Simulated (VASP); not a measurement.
# Sb2I5 (P1) in VASP: single point with PBE

Aim: the single point of Sb2I5 with PBE.

All numbers are computed with VASP 6.6.1; they aren't measurements. Logs are shortened: lines on timing, memory, paths and dates and some standing lists are left out, and cuts for length are marked.

## 1. The cell of the first run

The typed cell holds 7 atoms: a = 7.554 Å, b = 7.554 Å, c = 8.278 Å, α = 117.15°, β = 117.15°, γ = 60.00°.

## 2. Single point, PBE

Contents of INCAR:

```
PREC     = Accurate       # precision mode
ENCUT    = 400            # plane-wave cutoff, eV
EDIFF    = 1E-6           # SCF threshold, eV
ISMEAR   = -1             # smearing method
SIGMA    = 0.1            # smearing width, eV
LREAL    = F              # projectors in reciprocal space
LASPH    = T              # aspherical terms in the spheres
NELM     = 120            # most SCF steps
ALGO     = Normal         # electronic algorithm
ISIF     = 2              # what is computed and relaxed
LWAVE    = F              # write WAVECAR
LCHARG   = T              # write CHGCAR
GGA      = PE             # functional
LELF     = T              # ELF
LVHAR    = T            
NBANDS   = 32             # bands
GGA_COMPAT= F
```

Contents of KPOINTS:

```
regular mesh
0
Gamma
  2 2 2
```

Contents of POSCAR:

```
Sb2I5
1.0
    3.7769059700      6.5417930400     -0.0000001500
   -3.7769059700      6.5417930400     -0.0000001500
    0.0000000000     -4.3611952000      7.0354161000
Sb I
2 5
Direct
    0.1951318945      0.1506756646      0.5181933805
    0.7849863277      0.8579314849      0.5084561020
    0.7427700450      0.4558733076      0.2763434532
   -0.0627924096      0.8316132300      0.2314944976
    0.5513731325      0.8944701040      0.7628031009
    0.3015060301      0.5233892347      0.6980960406
    0.9605466031      0.2703401165      0.7680034994
```

Potentials or basis: VASP PAW PBE potentials, release 64 (Sb, I).

Started as:

```console
$ cat potpaw_PBE.64/Sb/POTCAR potpaw_PBE.64/I/POTCAR > POTCAR
$ mpirun -np 1 vasp_std > vasp.out
```

OUTCAR:

```text
PREC = Accurate
   ENCUT = 400
   EDIFF = 1E-6
   ISMEAR = -1
   LREAL = F
   LASPH = T
   NELM = 120
   ISIF = 2
   GGA = PE

 ion  position               nearest neighbor table
   1  0.195  0.151  0.518-   6 2.85   7 2.88   5 2.91   4 3.24   3 3.33
   2  0.785  0.858  0.508-   3 2.85   4 2.89   5 3.16   7 3.39   6 3.50
   3  0.743  0.456  0.276-   2 2.85   1 3.33
   4  0.937  0.832  0.231-   2 2.89   1 3.24
   5  0.551  0.894  0.763-   1 2.91   2 3.16
   6  0.302  0.523  0.698-   1 2.85   2 3.50
   7  0.961  0.270  0.768-   1 2.88   2 3.39

  LATTYP: Found a trigonal (rhomboedric) cell.
 ALAT       =     8.2775058584
 COS(alpha) =     0.5836070691

  Lattice vectors:

 A1 = (  -3.7769059700,   2.1805978400,   7.0354159500)
 A2 = (   0.0000000000,  -4.3611952000,   7.0354161000)
 A3 = (   3.7769059700,   2.1805978400,   7.0354159500)

Analysis of symmetry for initial positions (statically):
=====================================================================
 Subroutine PRICEL returns:
 Original cell was already a primitive cell.

 Routine SETGRP: Setting up the symmetry group for a
 trigonal (rhombohedral) supercell.

 Subroutine GETGRP returns: Found  1 space group operations
 (whereof  1 operations were pure point group operations)
 out of a pool of 12 trial point group operations.

The static configuration has the point symmetry C_1 .

Analysis of symmetry for dynamics (positions and initial velocities):
=====================================================================
 Subroutine PRICEL returns:
 Original cell was already a primitive cell.

 Routine SETGRP: Setting up the symmetry group for a
 trigonal (rhombohedral) supercell.

 Subroutine GETGRP returns: Found  1 space group operations
 (whereof  1 operations were pure point group operations)
 out of a pool of 12 trial point group operations.

The dynamic configuration has the point symmetry C_1 .

 Subroutine INISYM returns: Found  1 space group operations
 (whereof  1 operations are pure point group operations),
 and found     1 'primitive' translations

----------------------------------------------------------------------------------------

                                     Primitive cell

  volume of cell :     347.6584

  direct lattice vectors                    reciprocal lattice vectors
     3.776905970  6.541793040 -0.000000150     0.132383492  0.076431646  0.047379334
    -3.776905970  6.541793040 -0.000000150    -0.132383492  0.076431646  0.047379334
     0.000000000 -4.361195200  7.035416100     0.000000000  0.000000003  0.142138006

  length of vectors
     7.553811944  7.553811944  8.277505861     0.160037454  0.160037454  0.142138006

  position of ions in fractional coordinates (direct lattice)
     0.195131895  0.150675665  0.518193381
     0.784986328  0.857931485  0.508456102
     0.742770045  0.455873308  0.276343453
     0.937207590  0.831613230  0.231494498
     0.551373132  0.894470104  0.762803101
     0.301506030  0.523389235  0.698096041
     0.960546603  0.270340117  0.768003499

  ion indices of the primitive-cell ions
   primitive index   ion index
                 1           1
                 2           2
                 3           3
                 4           4
                 5           5
                 6           6
                 7           7

----------------------------------------------------------------------------------------

 KPOINTS: regular mesh

Automatic generation of k-mesh.
 Grid dimensions read from file:
 generate k-points for:    2    2    2

 Generating k-lattice:

  Cartesian coordinates                     Fractional coordinates (reciprocal lattice)
     0.066191746  0.038215823  0.023689667     0.500000000  0.000000000  0.000000000
    -0.066191746  0.038215823  0.023689667     0.000000000  0.500000000  0.000000000
     0.000000000  0.000000002  0.071069003     0.000000000  0.000000000  0.500000000

  Length of vectors
     0.080018727  0.080018727  0.071069003

  Shift w.r.t. Gamma in fractional coordinates (k-lattice)
     0.000000000  0.000000000  0.000000000

 Subroutine IBZKPT returns following result:
 ===========================================

 Found      8 irreducible k-points:

 Following reciprocal coordinates:
            Coordinates               Weight
  0.000000  0.000000  0.000000      1.000000
  0.500000 -0.000000  0.000000      1.000000
 -0.000000  0.500000  0.000000      1.000000
  0.500000  0.500000  0.500000      1.000000
  0.500000  0.500000  0.000000      1.000000
  0.000000  0.500000  0.500000      1.000000
  0.500000  0.000000  0.500000      1.000000
  0.000000  0.000000  0.500000      1.000000
   k-points           NKPTS =      8   k-points in BZ     NKDIM =      8   number of bands    NBANDS=     32
   number of dos      NEDOS =    301   number of ions     NIONS =      7
   total plane-waves  NPLWV = 135000
   dimension x,y,z NGX =    50 NGY =   50 NGZ =   54
   dimension x,y,z NGXF=   100 NGYF=  100 NGZF=  108
   ions per type =               2   5
   NGX,Y,Z   is equivalent  to a cutoff of  11.00, 11.00, 10.85 a.u.
   NGXF,Y,Z  is equivalent  to a cutoff of  22.01, 22.01, 21.69 a.u.
 SYSTEM =  unknown system
   PREC   = accura    normal or accurate (medium, high low for compatibility)
   ISTART =      0    job   : 0-new  1-cont  2-samecut
   ICHARG =      2    charge: 1-file 2-atom 10-const
   ISPIN  =      1    spin polarized calculation?
   LNONCOLLINEAR =      F non collinear calculations
   LSORBIT =      F    spin-orbit coupling
   LASPH  =      T    aspherical Exc in radial PAW
   ENCUT  =  400.0 eV  29.40 Ry    5.42 a.u.  12.32 12.32 13.50*2*pi/ulx,y,z
   NELM   =    120;   NELMIN=  2; NELMDL= -5     # of ELM steps
   EDIFF  = 0.1E-05   stopping-criterion for ELM
   LREAL  =      F    real-space projection
   EDIFFG = 0.1E-04   stopping-criterion for IOM
   NSW    =      0    number of steps for IOM
   IBRION =     -1    ionic relax: 0-MD 1-quasi-New 2-CG
   NFREE  =      0    steps in history (QN), initial steepest desc. (CG)
   ISIF   =      2    stress and relaxation
   ISYM   =      2    0-nonsym 1-usesym 2-fastsym
   POTIM  = 0.5000    time-step for ionic-motion
   TEBEG  =    0.0;   TEEND  =   0.0 temperature during run
   PSTRESS=    0.0 pullay stress
   NELECT =      45.0000    total number of electrons
   NUPDOWN=      -1.0000    fix difference up-down
   EMIN   =  10.00;   EMAX   =-10.00  energy-range for DOS
   EFERMI =   0.00;   METHOD = LEGACY
   ISMEAR =    -1;   SIGMA  =   0.10  broadening in eV -4-tet -1-fermi 0-gaus
   EFERMI_NEDOS =   21; number of points for ismear=-14 and -15
   IALGO  =     38    algorithm
   IMIX   =      4    mixing-type and parameters
     AMIX     =   0.40;   BMIX     =  1.00
     AMIX_MAG =   1.60;   BMIX_MAG =  1.00
  volume/ion in A,a.u.               =      49.67       335.16
  Fermi-wavevector in a.u.,A,eV,Ry     =   0.828123  1.564925  9.330704  0.685787
  Thomas-Fermi vector in A             =   1.940445
   LORBIT       =      0    0 simple, 1 ext, 2 COOP (PROOUT), +10 PAW based schemes
   GGA     = PE    functional components
   LHFCALC =     F    Hartree Fock is set to
   AEXX    =    0.0000 exact exchange contribution
   IVDW    =     0    specifies the selected vdW correction
   LEPSILON=     F    determine dielectric tensor
   LRPA    =     F    only Hartree local field effects (RPA)
 non-spin polarized calculation
  energy-cutoff  :      400.00
  volume of cell :      347.66
 maximum number of plane-waves:      6341
 NGX is ok and might be reduce to    50
   NGX = 25   NGY = 25   NGZ = 27

 number of electron      44.9999998 magnetization

 Free energy of the ion-electron system (eV)
  ---------------------------------------------------
  ext. energy  EPLUGINS =         0.00000000
  ---------------------------------------------------
  free energy    TOTEN  =       -17.12329674 eV

  energy without entropy =      -17.03335770  energy(sigma->0) =      -17.07832722

 E-fermi :   2.2080     XC(G=0):  -7.1378

 val. band max:        2.1589795776   @ k =  -0.0000   0.5000   0.0000
 cond. band min:       2.2853787852   @ k =   0.0000   0.0000   0.0000
 fundamental gap:      0.1263992075
 Fermi energy:         2.2080390760

 k-point     1 :       0.0000    0.0000    0.0000
  band No.  band energies     occupation
      1     -11.2471      2.00000
      2     -10.5045      2.00000
      3     -10.2934      2.00000
      4     -10.2501      2.00000
      5     -10.1304      2.00000
      6      -7.1826      2.00000
[... 24 lines left out ...]
     31       7.9049      0.00000
     32       8.0594      0.00000

 k-point     2 :       0.5000   -0.0000    0.0000
  band No.  band energies     occupation
      1     -10.9944      2.00000
      2     -10.8074      2.00000
      3     -10.3287      2.00000
      4     -10.1984      2.00000
      5     -10.1783      2.00000
      6      -7.2140      2.00000
[... 24 lines left out ...]
     31       7.4295      0.00000
     32       7.7313      0.00000

 k-point     3 :      -0.0000    0.5000    0.0000
  band No.  band energies     occupation
      1     -10.9471      2.00000
      2     -10.7818      2.00000
      3     -10.3052      2.00000
      4     -10.2977      2.00000
      5     -10.2232      2.00000
      6      -6.9392      2.00000
[... 24 lines left out ...]
     31       7.2753      0.00000
     32       7.7231      0.00000

 k-point     4 :       0.5000    0.5000    0.5000
  band No.  band energies     occupation
      1     -10.9896      2.00000
      2     -10.7128      2.00000
      3     -10.3800      2.00000
      4     -10.2575      2.00000
      5     -10.2161      2.00000
      6      -6.9569      2.00000
[... 24 lines left out ...]
     31       7.4407      0.00000
     32       7.6123      0.00000

 k-point     5 :       0.5000    0.5000    0.0000
  band No.  band energies     occupation
      1     -10.9600      2.00000
      2     -10.6494      2.00000
      3     -10.4348      2.00000
      4     -10.3460      2.00000
      5     -10.1966      2.00000
      6      -6.9040      2.00000
[... 24 lines left out ...]
     31       7.5427      0.00000
     32       7.8810      0.00000

 k-point     6 :       0.0000    0.5000    0.5000
  band No.  band energies     occupation
      1     -10.9063      2.00000
      2     -10.7177      2.00000
      3     -10.5218      2.00000
      4     -10.2998      2.00000
      5     -10.1302      2.00000
      6      -6.9038      2.00000
[... 24 lines left out ...]
     31       7.6164      0.00000
     32       7.8299      0.00000

 k-point     7 :       0.5000    0.0000    0.5000
  band No.  band energies     occupation
      1     -11.0243      2.00000
      2     -10.7002      2.00000
      3     -10.3712      2.00000
      4     -10.3310      2.00000
      5     -10.0926      2.00000
      6      -7.2036      2.00000
[... 24 lines left out ...]
     31       7.5504      0.00000
     32       7.7147      0.00000

 k-point     8 :       0.0000    0.0000    0.5000
  band No.  band energies     occupation
      1     -11.1528      2.00000
      2     -10.6503      2.00000
      3     -10.3047      2.00000
      4     -10.2331      2.00000
      5     -10.1288      2.00000
      6      -7.1966      2.00000
[... 24 lines left out ...]
     31       7.6883      0.00000
     32       7.9257      0.00000

------------------------ aborting loop because EDIFF is reached ----------------------------------------

  FORCE on cell =-STRESS in cart. coord.  units (eV):
  Direction    XX          YY          ZZ          XY          YZ          ZX
  --------------------------------------------------------------------------------------
  -------------------------------------------------------------------------------------
  Total       -0.3418984      1.7455192      1.7914449     -0.4990802      0.1867332      0.1367810
  in kB       -1.5756325      8.0441925      8.2558404     -2.3000016      0.8605566      0.6303525
  external PRESSURE =       4.9081335 kB  Pullay stress =       0.0000000 kB

 VOLUME and BASIS-vectors are now :
 -----------------------------------------------------------------------------
  energy-cutoff  :      400.00
  volume of cell :      347.66
      direct lattice vectors                 reciprocal lattice vectors
     3.776905970  6.541793040 -0.000000150     0.132383492  0.076431646  0.047379334
    -3.776905970  6.541793040 -0.000000150    -0.132383492  0.076431646  0.047379334
     0.000000000 -4.361195200  7.035416100     0.000000000  0.000000003  0.142138006

 POSITION                                       TOTAL-FORCE (eV/Angst)
 -----------------------------------------------------------------------------------
      0.16791      0.00226      3.64571         0.001743      0.029508     -0.012206
     -0.27551      8.53015      3.57720        -0.030206     -0.013009     -0.028386
      1.08358      6.63609      1.94419        -0.014329     -0.070922     -0.006690
      0.39882     10.56167      1.62866         0.181197      0.029197      0.015219
     -1.29584      6.13167      5.36664        -0.039563      0.053080      0.076271
     -0.83803      2.35176      4.91140        -0.085432      0.007438      0.008628
      2.60684      4.70279      5.40322        -0.013411     -0.035292     -0.052836
 -----------------------------------------------------------------------------------
    total drift:                                0.000031      0.000294      0.000149

  FREE ENERGIE OF THE ION-ELECTRON SYSTEM (eV)
  ---------------------------------------------------
  free  energy   TOTEN  =       -17.1232967410 eV

  energy  without entropy=      -17.0333576987  energy(sigma->0) =      -17.07832722
```

Wall time 87 s (1 thread of Intel Xeon 8481C, shared host); peak memory 0.36 GiB.

What came out:

```yaml
Free_energy: -17.1233 eV
Pressure: 0.5 GPa
Largest_force: 0.184 eV/Å
Band_gap_on_the_k_mesh: zero (an odd number of electrons rules out a gap without spin polarisation)
```

Forces in eV/Å, atoms in the order of the input:
```
Sb   0.002  0.030 -0.012
Sb  -0.030 -0.013 -0.028
I   -0.014 -0.071 -0.007
I    0.181  0.029  0.015
I   -0.040  0.053  0.076
I   -0.085  0.007  0.009
I   -0.013 -0.035 -0.053
```

Stress tensor (GPa, compression positive):
```
-0.16 -0.23  0.06
-0.23  0.80  0.09
 0.06  0.09  0.83
```

Levels at points of the mesh, in eV from the Fermi level:
```
           k point  band 18  band 19  band 20  band 21  band 22  band 23  band 24  band 25  band 26  band 27
(0.00, 0.00, 0.00)    -1.85    -1.56    -1.49    -1.35    -1.10     0.08     1.31     1.49     1.74     2.14
(0.50, 0.00, 0.00)    -1.91    -1.67    -1.50    -1.39    -1.20    -0.13     1.36     1.57     1.82     2.01
(0.00, 0.50, 0.00)    -1.79    -1.72    -1.66    -1.43    -1.35    -0.05     1.43     1.68     1.88     2.06
(0.50, 0.50, 0.50)    -1.75    -1.68    -1.58    -1.41    -1.34     0.20     1.07     1.53     1.85     1.98
(0.50, 0.50, 0.00)    -1.95    -1.83    -1.55    -1.29    -1.09     0.19     1.18     1.60     1.92     2.28
(0.00, 0.50, 0.50)    -1.81    -1.79    -1.68    -1.37    -1.08    -0.23     1.30     1.83     1.92     2.12
(0.50, 0.00, 0.50)    -1.90    -1.81    -1.58    -1.43    -1.21    -0.26     1.41     1.60     1.74     2.10
(0.00, 0.00, 0.50)    -1.86    -1.56    -1.47    -1.34    -1.20     0.14     1.36     1.43     2.02     2.20
```

Caveat: the k points lie up to 0.50 Å⁻¹ apart, too coarse for converged energies and pressures of a metal; spin-orbit coupling is left out, which moves the levels of the heavy elements; an odd number of electrons without spin polarisation forces a metal; a magnetic or distorted state may lie lower.

The gap in the log of VASP goes by the Fermi energy; the results here count the filled bands.